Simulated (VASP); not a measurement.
# ZrNbTe2Se2 in VASP: notebook

Runs on ZrNbTe2Se2. Level: PBE+D3(BJ). Tasks: single point.

Program: VASP 6.6.1. These are calculated values, not measurements. Logs are shortened: lines on timing, memory, paths and dates and some standing lists are left out, and cuts for length are marked.

## Step 1: The cell of the first run

The cell holds a slab with vacuum, 6 atoms: a = 3.674 Å, b = 3.674 Å, c = 24.440 Å, α = 90.00°, β = 90.00°, γ = 120.00°.

## Step 2: Single point, PBE+D3(BJ) (layers slid over each other)

INCAR

```
PREC = Accurate
ENCUT = 400
EDIFF = 1E-6
ISMEAR = 0
SIGMA = 0.1
LREAL = F
LASPH = T
NELM = 120
ALGO = Normal
ISIF = 2
LWAVE = F
LCHARG = F
LDIPOL = T
IDIPOL = 3
DIPOL = 0.5 0.5 0.381
GGA = PE
IVDW = 12
NBANDS = 34
GGA_COMPAT = F
NELMDL = -8
```

KPOINTS

```
Automatic mesh
0
Gamma
  9 9 1
```

POSCAR

```
ZrNbTe2Se2
1.0
    3.6744287316      0.0000000000      0.0000000000
   -1.8372143658      3.1821486259      0.0000000000
    0.0000000000      0.0000000000     24.4404067438
Zr Se Nb Te
1 2 1 2
Direct
    0.0000000000      0.0000000000      0.2493331242
    0.3333333333      0.6666666667      0.3145449263
    0.6666666667      0.3333333333      0.1841213220
    0.3333333333     -0.3333333333      0.5128395150
    0.6666666667      0.3333333333      0.5896140312
    1.0000000000      0.0000000000      0.4360649989
```

Potentials or basis: VASP PAW PBE potentials, release 64 (Zr_sv, Se, Nb_sv, Te).

Run with:

```console
$ cat potpaw_PBE.64/Zr_sv/POTCAR potpaw_PBE.64/Se/POTCAR potpaw_PBE.64/Nb_sv/POTCAR potpaw_PBE.64/Te/POTCAR > POTCAR
$ mpirun -np 1 vasp_std > vasp.out
```

OUTCAR:

```text
PREC = Accurate
   ENCUT = 400
   EDIFF = 1E-6
   ISMEAR = 0
   LREAL = F
   LASPH = T
   NELM = 120
   ISIF = 2
   GGA = PE
   IVDW = 12
   NELMDL = -8
 IVDW          = 12

 ion  position               nearest neighbor table
   1  0.000  0.000  0.249-   2 2.65   2 2.65   2 2.65   3 2.65   3 2.65   3 2.65
   2  0.333  0.667  0.315-   1 2.65   1 2.65   1 2.65
   3  0.667  0.333  0.184-   1 2.65   1 2.65   1 2.65
   4  0.333  0.667  0.513-   6 2.83   6 2.83   6 2.83   5 2.83   5 2.83   5 2.83
   5  0.667  0.333  0.590-   4 2.83   4 2.83   4 2.83
   6  0.000  0.000  0.436-   4 2.83   4 2.83   4 2.83

  LATTYP: Found a hexagonal cell.
 ALAT       =     3.6744287316
 C/A-ratio  =     6.6514847692

  Lattice vectors:

 A1 = (   3.6744287316,   0.0000000000,   0.0000000000)
 A2 = (  -1.8372143658,   3.1821486259,   0.0000000000)
 A3 = (   0.0000000000,   0.0000000000,  24.4404067438)

Analysis of symmetry for initial positions (statically):
=====================================================================
 Subroutine PRICEL returns:
 Original cell was already a primitive cell.

 Routine SETGRP: Setting up the symmetry group for a
 hexagonal supercell.

 Subroutine GETGRP returns: Found  6 space group operations
 (whereof  6 operations were pure point group operations)
 out of a pool of 24 trial point group operations.

The static configuration has the point symmetry C_3v.

Analysis of symmetry for dynamics (positions and initial velocities):
=====================================================================
 Subroutine PRICEL returns:
 Original cell was already a primitive cell.

 Routine SETGRP: Setting up the symmetry group for a
 hexagonal supercell.

 Subroutine GETGRP returns: Found  6 space group operations
 (whereof  6 operations were pure point group operations)
 out of a pool of 24 trial point group operations.

The dynamic configuration has the point symmetry C_3v.

 Subroutine INISYM returns: Found  6 space group operations
 (whereof  6 operations are pure point group operations),
 and found     1 'primitive' translations

----------------------------------------------------------------------------------------

                                     Primitive cell

  volume of cell :     285.7714

  direct lattice vectors                    reciprocal lattice vectors
     3.674428732  0.000000000  0.000000000     0.272151149  0.157126539  0.000000000
    -1.837214366  3.182148626  0.000000000     0.000000000  0.314253078  0.000000000
     0.000000000  0.000000000 24.440406744     0.000000000  0.000000000  0.040915849
[... 91 lines left out ...]
   NUPDOWN=      -1.0000    fix difference up-down
   EMIN   =  10.00;   EMAX   =-10.00  energy-range for DOS
   EFERMI =   0.00;   METHOD = LEGACY
   ISMEAR =     0;   SIGMA  =   0.10  broadening in eV -4-tet -1-fermi 0-gaus
   EFERMI_NEDOS =   21; number of points for ismear=-14 and -15
   IALGO  =     38    algorithm
   IMIX   =      4    mixing-type and parameters
     AMIX     =   0.40;   BMIX     =  1.00
     AMIX_MAG =   1.60;   BMIX_MAG =  1.00
  volume/ion in A,a.u.               =      47.63       321.41
  Fermi-wavevector in a.u.,A,eV,Ry     =   0.909496  1.718698 11.254499  0.827182
  Thomas-Fermi vector in A             =   2.033547
   LORBIT       =      0    0 simple, 1 ext, 2 COOP (PROOUT), +10 PAW based schemes
   GGA     = PE    functional components
   LHFCALC =     F    Hartree Fock is set to
   AEXX    =    0.0000 exact exchange contribution
   IVDW    =    12    specifies the selected vdW correction
   LEPSILON=     F    determine dielectric tensor
   LRPA    =     F    only Hartree local field effects (RPA)
 non-spin polarized calculation
 Gauss-broadening in eV      SIGMA  =   0.10
  energy-cutoff  :      400.00
  volume of cell :      285.77
 maximum number of plane-waves:      5262
 NGX is ok and might be reduce to    24
   NGX = 11   NGY = 11   NGZ = 79

 dipolmoment           0.000000      0.000000      0.414913 electrons x Angstroem

 number of electron      48.9999998 magnetization

 dipolmoment           0.000000      0.000000     -0.038241 electrons x Angstroem

 Free energy of the ion-electron system (eV)
  ---------------------------------------------------
  ext. energy  EPLUGINS =         0.00000000
  ---------------------------------------------------
  free energy    TOTEN  =       -37.17034745 eV

  energy without entropy =      -37.13991189  energy(sigma->0) =      -37.15512967

 E-fermi :   1.2210     XC(G=0):  -5.8282

 val. band max:        1.2143570419   @ k =   0.3333   0.1111   0.0000
 cond. band min:       1.2251708437   @ k =   0.0000   0.0000   0.0000
 fundamental gap:      0.0108138019
 Fermi energy:         1.2210207407

 k-point     1 :       0.0000    0.0000    0.0000
  band No.  band energies     occupation
      1     -54.1712      2.00000
      2     -48.2888      2.00000
      3     -30.2062      2.00000
      4     -30.2062      2.00000
      5     -30.1832      2.00000
      6     -26.3799      2.00000
[... 433 lines left out ...]
     33       5.4831      0.00000
     34       5.6069      0.00000

------------------------ aborting loop because EDIFF is reached ----------------------------------------

 vacuum level on the upper side and lower side of the slab       (xc-potential included)        -0.733        -0.186

 Edisp (eV)   -2.40889

 E8    (eV) :    -1.1389

  FORCE on cell =-STRESS in cart. coord.  units (eV):
  Direction    XX          YY          ZZ          XY          YZ          ZX
  --------------------------------------------------------------------------------------
  -------------------------------------------------------------------------------------
  Total       0.07440     0.07440     0.03092    -0.00000     0.00000    -0.00000
  in kB       0.41710     0.41710     0.17335    -0.00000     0.00000    -0.00000
  external pressure =        0.34 kB  Pullay stress =        0.00 kB

 VOLUME and BASIS-vectors are now :
 -----------------------------------------------------------------------------
  energy-cutoff  :      400.00
  volume of cell :      285.77
      direct lattice vectors                 reciprocal lattice vectors
     3.674428732  0.000000000  0.000000000     0.272151149  0.157126539  0.000000000
    -1.837214366  3.182148626  0.000000000     0.000000000  0.314253078  0.000000000
     0.000000000  0.000000000 24.440406744     0.000000000  0.000000000  0.040915849

 POSITION                                       TOTAL-FORCE (eV/Angst)
 -----------------------------------------------------------------------------------
      0.00000      0.00000      6.09380         0.000000      0.000000     -0.137706
     -0.00000      2.12143      7.68761         0.000000     -0.000000      0.425290
      1.83721      1.06072      4.50000         0.000000      0.000000     -0.382068
     -0.00000      2.12143     12.53401        -0.000000      0.000000     -0.100441
      1.83721      1.06072     14.41041        -0.000000      0.000000     -0.356198
      0.00000      0.00000     10.65761        -0.000000     -0.000000      0.551124
 -----------------------------------------------------------------------------------
    total drift:                                0.000001     -0.000000      0.000030

  FREE ENERGIE OF THE ION-ELECTRON SYSTEM (eV)
  ---------------------------------------------------
  free  energy   TOTEN  =       -39.5792345957 eV

  energy  without entropy=      -39.5487990304  energy(sigma->0) =      -39.56401681

 vacuum level on the upper side and lower side of the slab         5.394         5.963
```

OSZICAR:

```text
N       E                     dE             d eps       ncg     rms          rms(c)
DAV:   1     0.335535769510E+03    0.33554E+03   -0.19501E+04   952   0.972E+02
DAV:   2    -0.360480793533E+01   -0.33914E+03   -0.32781E+03  1086   0.284E+02
DAV:   3    -0.365006960175E+02   -0.32896E+02   -0.32325E+02  1264   0.765E+01
[... 30 lines left out ...]
DAV:  34    -0.371703054114E+02    0.42162E-04   -0.75262E-05  1176   0.450E-02    0.650E-02
DAV:  35    -0.371703051307E+02    0.28069E-06   -0.19567E-05  1232   0.183E-02    0.484E-02
DAV:  36    -0.371703301015E+02   -0.24971E-04   -0.34498E-05  1084   0.373E-02    0.450E-02
DAV:  37    -0.371703479876E+02   -0.17886E-04   -0.16390E-05  1040   0.163E-02    0.760E-02
DAV:  38    -0.371703474540E+02    0.53368E-06   -0.65728E-06   956   0.140E-02
   1 F= -.39579235E+02 E0= -.39564017E+02  d E =-.304356E-01
```

stdout:

```text
POSCAR found type information on POSCAR ZrSeNbTe
 POSCAR found :  4 types and       6 ions
 scaLAPACK will be used
 LDA part: xc-table for (Slater+PW92), standard interpolation
 POSCAR, INCAR and KPOINTS ok, starting setup
 FFT: planning ... GRIDC
 FFT: planning ... GRID_SOFT
 FFT: planning ... GRID
 WAVECAR not read
 entering main loop
```

Wall time 5.3 min (1 thread of Intel Xeon (Emerald Rapids), shared host); peak memory 0.34 GiB.

Results:

```
Free energy                : -39.5792 eV
Largest force              : 0.551 eV/Å
Band gap on the k mesh     : zero (an odd number of electrons rules out a gap without spin polarisation)
Dispersion energy per atom : -0.401 eV
```

Forces in eV/Å, atoms in the order of the input:
```
Zr   0.000  0.000 -0.138
Se   0.000  0.000  0.425
Se   0.000  0.000 -0.382
Nb   0.000  0.000 -0.100
Te   0.000  0.000 -0.356
Te   0.000  0.000  0.551
```

Levels at points of the mesh, in eV from the Fermi level:
```csv
k point,band 20,band 21,band 22,band 23,band 24,band 25,band 26,band 27,band 28,band 29
"(0.00, 0.00, 0.00)",-1.12,-0.24,-0.24,0.00,0.14,0.14,0.88,0.88,1.14,1.14
```

Caveat: the cell differs from its parent crystal (layers slid over each other); spin-orbit coupling is left out, which moves the levels of the heavy elements; an odd number of electrons without spin polarisation forces a metal; a magnetic or distorted state may lie lower.

## Step 3: Single point, PBE+D3(BJ)

INCAR

```
PREC = Accurate
ENCUT = 400
EDIFF = 1E-6
ISMEAR = 0
SIGMA = 0.1
LREAL = False
LASPH = True
NELM = 120
ALGO = Normal
ISIF = 2
LWAVE = False
LCHARG = True
LDIPOL = True
IDIPOL = 3
DIPOL = 0.5 0.5 0.397
GGA = PE
IVDW = 12
LELF = True
LVHAR = True
LVACPOTAV = True
NBANDS = 34
GGA_COMPAT = False
NELMDL = -8
```

KPOINTS is that of step 2.

Edit POSCAR of step 2 so:

```diff
@@ -11,4 +11,4 @@
     0.6666666667      0.3333333333      0.1841213220
-    0.3333333333     -0.3333333333      0.5128395150
-    0.6666666667      0.3333333333      0.5896140312
-    1.0000000000      0.0000000000      0.4360649989
+   -0.3333333333      0.3333333333      0.5455721945
+    0.0000000000      1.0000000000      0.6223467106
+    0.3333333333      0.6666666667      0.4687976783
```

Potentials or basis: VASP PAW PBE potentials, release 64 (Zr_sv, Se, Nb_sv, Te).

Run with:

```console
$ cat potpaw_PBE.64/Zr_sv/POTCAR potpaw_PBE.64/Se/POTCAR potpaw_PBE.64/Nb_sv/POTCAR potpaw_PBE.64/Te/POTCAR > POTCAR
$ mpirun -np 1 vasp_std > vasp.out
```

OUTCAR:

```text
PREC = Accurate
   ENCUT = 400
   EDIFF = 1E-6
   ISMEAR = 0
   LREAL = False
   LASPH = True
   NELM = 120
   ISIF = 2
   GGA = PE
   IVDW = 12
   NELMDL = -8
 IVDW          = 12

 ion  position               nearest neighbor table
   1  0.000  0.000  0.249-   2 2.65   2 2.65   2 2.65   3 2.65   3 2.65   3 2.65
   2  0.333  0.667  0.315-   1 2.65   1 2.65   1 2.65
   3  0.667  0.333  0.184-   1 2.65   1 2.65   1 2.65
   4  0.667  0.333  0.546-   5 2.83   5 2.83   5 2.83   6 2.83   6 2.83   6 2.83
   5  0.000  0.000  0.622-   4 2.83   4 2.83   4 2.83
   6  0.333  0.667  0.469-   4 2.83   4 2.83   4 2.83

  LATTYP: Found a hexagonal cell.
 ALAT       =     3.6744287316
[... 643 lines left out ...]
  Total       0.01439     0.01439    -0.53554     0.00000     0.00000     0.00000
  in kB       0.08067     0.08067    -3.00248     0.00000     0.00000     0.00000
  external pressure =       -0.95 kB  Pullay stress =        0.00 kB

 VOLUME and BASIS-vectors are now :
 -----------------------------------------------------------------------------
  energy-cutoff  :      400.00
  volume of cell :      285.77
      direct lattice vectors                 reciprocal lattice vectors
     3.674428732  0.000000000  0.000000000     0.272151149  0.157126539  0.000000000
    -1.837214366  3.182148626  0.000000000     0.000000000  0.314253078  0.000000000
     0.000000000  0.000000000 24.440406744     0.000000000  0.000000000  0.040915849

 POSITION                                       TOTAL-FORCE (eV/Angst)
 -----------------------------------------------------------------------------------
      0.00000      0.00000      6.09380         0.000000      0.000000     -0.003892
     -0.00000      2.12143      7.68761         0.000000      0.000000      0.472208
      1.83721      1.06072      4.50000        -0.000000      0.000000     -0.407404
      1.83721      1.06072     13.33401         0.000000     -0.000000     -0.053361
      0.00000      0.00000     15.21041        -0.000000      0.000000     -0.359523
     -0.00000      2.12143     11.45761         0.000000      0.000000      0.351971
 -----------------------------------------------------------------------------------
    total drift:                               -0.000000      0.000000      0.001156

  FREE ENERGIE OF THE ION-ELECTRON SYSTEM (eV)
  ---------------------------------------------------
  free  energy   TOTEN  =       -39.4828297944 eV

  energy  without entropy=      -39.4552578044  energy(sigma->0) =      -39.46904380

 vacuum level on the upper side and lower side of the slab         5.801         6.421
```

OSZICAR:

```text
N       E                     dE             d eps       ncg     rms          rms(c)
DAV:   1     0.328942288367E+03    0.32894E+03   -0.19522E+04   984   0.972E+02
DAV:   2    -0.365108637271E+01   -0.33259E+03   -0.32171E+03  1042   0.279E+02
DAV:   3    -0.365865423851E+02   -0.32935E+02   -0.32314E+02  1256   0.762E+01
[... 26 lines left out ...]
DAV:  30    -0.372288623339E+02   -0.16641E-04   -0.19096E-06   778   0.780E-03    0.684E-03
DAV:  31    -0.372288666399E+02   -0.43060E-05   -0.32848E-07   616   0.394E-03    0.395E-03
DAV:  32    -0.372288757079E+02   -0.90680E-05   -0.21818E-06   792   0.777E-03    0.373E-03
DAV:  33    -0.372288778731E+02   -0.21652E-05   -0.28225E-07   622   0.298E-03    0.269E-03
DAV:  34    -0.372288784852E+02   -0.61210E-06   -0.14569E-07   476   0.246E-03
   1 F= -.39482830E+02 E0= -.39469044E+02  d E =-.275720E-01
```

Run time: 1.9 min. Hardware: 1 thread of Intel Xeon 8481C, shared host; peak memory 0.35 GiB.

What came out:

```yaml
Free_energy: -39.4828 eV
Largest_force: 0.472 eV/Å
Band_gap_on_the_k_mesh: zero (an odd number of electrons rules out a gap without spin polarisation)
Dispersion_energy_per_atom: -0.376 eV
```

Forces on the atoms (eV/Å):
```
Zr   0.000  0.000 -0.004
Se   0.000  0.000  0.472
Se   0.000  0.000 -0.407
Nb   0.000  0.000 -0.053
Te   0.000  0.000 -0.360
Te   0.000  0.000  0.352
```

Levels at points of the mesh, in eV from the Fermi level:
| k point | band 20 | band 21 | band 22 | band 23 | band 24 | band 25 | band 26 | band 27 | band 28 | band 29 |
| --- | --- | --- | --- | --- | --- | --- | --- | --- | --- | --- |
| (0.00, 0.00, 0.00) | -1.42 | -0.16 | -0.16 | -0.14 | 0.15 | 0.15 | 0.91 | 0.91 | 1.15 | 1.15 |

Caveat: spin-orbit coupling is left out, which moves the levels of the heavy elements; an odd number of electrons without spin polarisation forces a metal; a magnetic or distorted state may lie lower.

The gap in the log of VASP goes by the Fermi energy; the results here count the filled bands.